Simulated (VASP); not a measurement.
# Si (Cmmm) in VASP: notebook, part 2 of 2

VASP 6.6.1.

## 3. Single point, PBEsol

This run uses another cell than the first one, of 14.09 Å³/atom.

Input file INCAR:

```
SYSTEM = Si
PREC = Accurate
ENCUT = 500
EDIFF = 1E-6
ISMEAR = 0
SIGMA = 0.03
LREAL = .False.
LASPH = .True.
NELM = 120
ALGO = Normal
ISIF = 2
LWAVE = .False.
LCHARG = .False.
GGA = PS
NBANDS = 11
GGA_COMPAT = .False.
```

Input file KPOINTS:

```
Automatic mesh
0
Gamma
  24 24 24
  0 0 0
```

Input file POSCAR:

```
Si
1.0
   -2.4334172992      2.2441223880      1.2898205664
    2.4334172992     -2.2441223880      1.2898205664
    2.4334172992      2.2441223880     -1.2898205664
Si
2
Direct
   -0.0750188210     -0.0750188210      0.0000000000
    0.9250188210      0.4250188210      0.5000000000
```

Potentials or basis: VASP PAW PBE potentials, release 64 (Si).

Run with:

```
$ cat potpaw_PBE.64/Si/POTCAR > POTCAR
$ mpirun -np 1 vasp_std > vasp.out
```

OUTCAR:

```text
SYSTEM = Si
   PREC = Accurate
   ENCUT = 500
   EDIFF = 1E-6
   ISMEAR = 0
   LREAL = .False.
   LASPH = .True.
   NELM = 120
   ISIF = 2
   GGA = PS

 ion  position               nearest neighbor table
   1  0.925  0.925  0.000-   2 2.43   2 2.43   2 2.59   2 2.59   2 2.59   2 2.59
   2  0.925  0.425  0.500-   1 2.43   1 2.43   1 2.59   1 2.59   1 2.59   1 2.59

  LATTYP: Found a body centered orthorhombic cell.
 ALAT       =     2.5796411328
 B/A-ratio  =     1.7398717670
 C/A-ratio  =     1.8866324221

  Lattice vectors:

 A1 = (  -2.4334172992,   2.2441223880,  -1.2898205664)
 A2 = (  -2.4334172992,  -2.2441223880,   1.2898205664)
 A3 = (   2.4334172992,   2.2441223880,   1.2898205664)

Analysis of symmetry for initial positions (statically):
=====================================================================
 Subroutine PRICEL returns:
 Original cell was already a primitive cell.

 Routine SETGRP: Setting up the symmetry group for a
 body centered orthorhombic supercell.

 Subroutine GETGRP returns: Found  8 space group operations
 (whereof  4 operations were pure point group operations)
 out of a pool of  8 trial point group operations.

The static configuration has the point symmetry C_2v.
 The point group associated with its full space group is D_2h.

Analysis of symmetry for dynamics (positions and initial velocities):
=====================================================================
 Subroutine PRICEL returns:
 Original cell was already a primitive cell.

 Routine SETGRP: Setting up the symmetry group for a
 body centered orthorhombic supercell.

 Subroutine GETGRP returns: Found  8 space group operations
 (whereof  4 operations were pure point group operations)
 out of a pool of  8 trial point group operations.

The dynamic configuration has the point symmetry C_2v.
 The point group associated with its full space group is D_2h.

 Subroutine INISYM returns: Found  8 space group operations
 (whereof  4 operations are pure point group operations),
 and found     1 'primitive' translations

----------------------------------------------------------------------------------------

[... 124 lines left out ...]
 Gauss-broadening in eV      SIGMA  =   0.03
  energy-cutoff  :      500.00
  volume of cell :       28.17
 maximum number of plane-waves:       737
 NGX is ok and might be reduce to    28

 number of electron       8.0000001 magnetization

 Free energy of the ion-electron system (eV)
  ---------------------------------------------------
  ext. energy  EPLUGINS =         0.00000000
  ---------------------------------------------------
  free energy    TOTEN  =       -11.07415058 eV

  energy without entropy =      -11.07382064  energy(sigma->0) =      -11.07398561

 E-fermi :  10.1939     XC(G=0): -11.2953

 val. band max:       10.1935067659   @ k =  -0.0417  -0.2083   0.0417
 cond. band min:      10.1941788341   @ k =   0.0833   0.2500   0.0833
 fundamental gap:      0.0006720682
 Fermi energy:        10.1938858342

 k-point     1 :       0.0000    0.0000    0.0000
  band No.  band energies     occupation
      1      -4.3321      2.00000
      2       7.1289      2.00000
      3       7.9596      2.00000
      4       8.3866      2.00000
      5      11.3929      0.00000
      6      17.7308      0.00000
      7      18.4549      0.00000
      8      19.4845      0.00000
      9      20.9316      0.00000
     10      21.0372      0.00000
     11      22.5277      0.00000
[... 309 lines left out ...]
 k-point    24 :       0.4167    0.0417   -0.0000
  band No.  band energies     occupation
      1       1.3882      2.00000
      2       4.3495      2.00000
      3       7.1062      2.00000
      4       7.8350      2.00000
      5       8.8516      2.00000
      6      11.5976      0.00000
      7      15.1765      0.00000
      8      17.1286      0.00000
      9      18.2170      0.00000
     10      21.5092      0.00000
     11      22.9463      0.00000

 [... further k-points ...]

------------------------ aborting loop because EDIFF is reached ----------------------------------------

  FORCE on cell =-STRESS in cart. coord.  units (eV):
  Direction    XX          YY          ZZ          XY          YZ          ZX
  --------------------------------------------------------------------------------------
  -------------------------------------------------------------------------------------
  Total        1.0967920      1.0819906      1.0818916      0.0000000      0.0000000      0.0000000
  in kB       62.3709611     61.5292548     61.5236260      0.0000000      0.0000000      0.0000000
  external PRESSURE =      61.8079473 kB  Pullay stress =       0.0000000 kB

 VOLUME and BASIS-vectors are now :
 -----------------------------------------------------------------------------
  energy-cutoff  :      500.00
  volume of cell :       28.17
      direct lattice vectors                 reciprocal lattice vectors
    -2.433417299  2.244122388  1.289820566     0.000000000  0.222804248  0.387650820
     2.433417299 -2.244122388  1.289820566     0.205472362  0.000000000  0.387650820
     2.433417299  2.244122388 -1.289820566     0.205472362  0.222804248  0.000000000

 POSITION                                       TOTAL-FORCE (eV/Angst)
 -----------------------------------------------------------------------------------
      0.00000      0.00000      2.38612         0.000000      0.000000     -0.000001
      0.00000      2.24412      1.09640        -0.000000     -0.000000      0.000001
 -----------------------------------------------------------------------------------
    total drift:                                0.000000      0.000000     -0.000000

  FREE ENERGIE OF THE ION-ELECTRON SYSTEM (eV)
  ---------------------------------------------------
  free  energy   TOTEN  =       -11.0741505816 eV

  energy  without entropy=      -11.0738206448  energy(sigma->0) =      -11.07398561
```

It took 11 min on 1 thread of Oxide Virtual Turin-like, shared host; peak memory 0.5 GiB.

Results:

```
Free energy            : -11.0742 eV
Pressure               : 6.2 GPa
Band gap on the k mesh : zero (bands 4 and 5 overlap by 8.20 eV)
```

Caveat: the cell stands under pressure; the PAW data sets were made with another functional, which shifts forces and pressure a little.
